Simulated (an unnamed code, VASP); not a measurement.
**Pd4Pt: VASP beside the unnamed code**

The input INCAR:

```
PREC = Accurate ; ENCUT = 600
EDIFF = 1E-6 ; ISMEAR = 0
SIGMA = 0.2 ; LREAL = False
LASPH = True ; NELM = 80
ALGO = Fast ; ISIF = 3
LWAVE = False ; LCHARG = False
GGA = PE ; IBRION = 2
NSW = 36 ; EDIFFG = -0.08
```

Contents of KPOINTS:

```
regular mesh
0
Gamma
  4 4 4
```

The input POSCAR:

```
Pd4Pt
1.0
    0.0000000000      3.3559366900      3.3559366900
    3.3559366900      0.0000000000      3.3559366900
    3.3559366900      3.3559366900      0.0000000000
Pd Pt
4 1
Direct
    0.3875275000      0.3875275000      0.3875275000
    0.3875275000      0.3875275000      0.8374174900
    0.3875275000      0.8374174900      0.3875275000
    0.8374174900      0.3875275000      0.3875275000
    0.7500000000      0.7500000000      0.7500000000
```

Input for the unnamed code:

```yaml
crystal:
  lattice:
    - [0.0, 3.35593669, 3.35593669]
    - [3.35593669, 0.0, 3.35593669]
    - [3.35593669, 3.35593669, 0.0]
  atoms:
    - { symbol: Pd, position: [0.3875275, 0.3875275, 0.3875275] }
    - { symbol: Pd, position: [0.3875275, 0.3875275, 0.83741749] }
    - { symbol: Pd, position: [0.3875275, 0.83741749, 0.3875275] }
    - { symbol: Pd, position: [0.83741749, 0.3875275, 0.3875275] }
    - { symbol: Pt, position: [0.75, 0.75, 0.75] }
basis:
  ecutwfc: 420
kpoints:
  mp_grid: { grid: [4, 4, 4] }
hamiltonian:
  xc: pbe
scf:
  occupations: { method: gaussian, width: 0.2 }
  lower_state_search: "off"
output:
  forces: true
  stress: true
  eigenvalues: true
relax:
  adjacent_minimum: "off"
  f_tol: 0.08
  max_steps: 16
  cell: { stress_tol: 0.8 }
```

Alike in both runs: task relaxation of cell and atoms; functional PBE; k mesh 4 × 4 × 4; occupations gaussian, width 0.2 eV; no spin polarisation.

|  | VASP | unnamed code |
| --- | --- | --- |
| version | VASP 6.6.1 | unnamed code |
| potentials or method | VASP PAW PBE potentials, release 64 (Pd, Pt) | scalar-relativistic, plane waves, PAW |
| plane-wave cutoff (eV) | 600 | 420 |
| valence electrons in the cell | 50 | 90 |

|  | VASP | unnamed code | unnamed code less VASP |
| --- | --- | --- | --- |
| gap on the k mesh at the Fermi level, each at its own relaxed structure (eV) | none | none | - |
| relaxed volume (Å³/atom) | 19.37 | 19.29 | -0.080 |
| relaxed length of the cell vector where the two differ most in proportion (Å) | 5.155 | 5.148 | -0.0071 |

A gap of «none» marks a metal or a gap that the smearing closes. VASP's potentials hold 50 valence electrons a cell and the unnamed code's 90, so a difference there can come from the potentials and not from the codes.

The k mesh is coarse, so the values compare programs but aren't converged. Neither program's run includes spin-orbit coupling. Noted on VASP's run: the volume moved by over 15 %.

Time and hardware:

|  | VASP | unnamed code |
| --- | --- | --- |
| wall time | not given | 13 s |
| run on | 1 core | 1 thread |
| processor | Intel Xeon 8259CL | Intel Xeon Platinum 8488C (Sapphire Rapids) |
| launch command | `mpirun -np 1 vasp_std > vasp.out` | `dft run input.yaml --threads 1 --pin off --max-ram 2560MiB --backend cpu --events-out ev --progress --plain --runs-dir out` |

Each time is that of a single run on a host shared with other jobs, which can slow it. The unnamed code's time covers its whole relaxation, of 6 steps. The unnamed code was a development build.
